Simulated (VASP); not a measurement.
H2, 2 atoms in the cell. The cell holds a molecule in a box, 2 atoms: a = 10.000 Å, b = 10.500 Å, c = 11.000 Å, α = 90.00°, β = 90.00°, γ = 90.00°. 

```yaml
Program: VASP 6.6.1
Task: relaxation of the atoms
Functional: LDA
Potentials_or_basis: VASP PAW LDA potentials, release 64 (H)
Cutoff: 450 eV
k_mesh: 1 × 1 × 1
Occupations: gaussian, width 0.01 eV
Spin: no spin polarisation
Dipole_correction: no
Further_INCAR_settings: ALGO = Normal; EDIFF = 1e-07; NELMDL = -8; IBRION = 2; EDIFFG = -0.003; NSW = 100
```

Potentials or basis: VASP PAW LDA potentials, release 64 (H).

Run with:

```sh
$ cat potpaw_LDA.64/H/POTCAR > POTCAR
$ mpirun -np 1 vasp_gam > vasp.out
```

Hardware: 1 thread of Intel(R) Xeon(R) Processor (Emerald Rapids) (shared host).

Question: Estimate the wall time of this run.

Answer: Run time: 45 s on 1 thread of Intel(R) Xeon(R) Processor (Emerald Rapids), on a shared host, peak memory 0.56 GiB. Counts: scf iterations 48, k points 1, ion steps 3.
